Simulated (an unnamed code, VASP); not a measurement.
# Two plane-wave programs on HfGa2As2

```xyz
5
Lattice="4.3046 0.0000 0.0000 -2.1523 3.7279 0.0000 0.0000 0.0000 8.0598" Properties=species:S:1:pos:R:3 pbc="T T T"
Hf    2.1523    1.2426    0.0000
Ga    2.1523    1.2426    4.0299
Ga    0.0000    0.0000    0.0000
As    0.0000    2.4853    5.7410
As    0.0000    2.4853    2.3188
```

Change from the starting cell: species swapped into the Sr2ZnSb2 type (P-6m2, No. 187).

Alike in both runs: task relaxation of cell and atoms; functional PBE; k mesh 6 × 6 × 2; occupations gaussian, width 0.1 eV; no spin polarisation.

|  | VASP | unnamed code |
| --- | --- | --- |
| version | VASP 6.6.1 | unnamed code |
| potentials or method | VASP PAW PBE potentials, release 64 (Hf_pv, Ga_d, As), cutoff 600 eV | scalar-relativistic, plane waves, PAW |
| valence electrons in the cell | 46 | 82 |

|  | VASP | unnamed code | unnamed code less VASP |
| --- | --- | --- | --- |
| gap on the k mesh at the Fermi level, each at its own relaxed structure (eV) | none | none | - |
| relaxed volume (Å³/atom) | 21.39 | 21.42 | +0.031 |
| relaxed length of the cell vector where the two differ most in proportion (Å) | 5.850 | 5.854 | +0.0039 |

A gap of «none» marks a metal or a gap that the smearing closes. VASP's potentials hold 46 valence electrons a cell and the unnamed code's 82, so a difference there can come from the potentials and not from the codes.

The k mesh is coarse, so the values compare programs but aren't converged. Neither program's run includes spin-orbit coupling. Noted on VASP's run: the volume moved by over 15 %.

Run times:

|  | VASP | unnamed code |
| --- | --- | --- |
| wall time | not given | 53 s |
| run on | 1 core | 1 thread |
| processor | AMD EPYC 9R45 (Zen 5) | Intel Xeon 6975P-C (Granite Rapids) |
| launch command | `mpirun -np 1 vasp_std > vasp.out` | `dft run input.yaml --threads 1 --pin off --max-ram 2560MiB --backend cpu --events-out ev --progress --plain --runs-dir out` |

Each time is that of a single run on a shared host, so it is rough. The unnamed code's time covers its whole relaxation, of 10 steps. The unnamed code was a development build. These times show the scale of the cost.
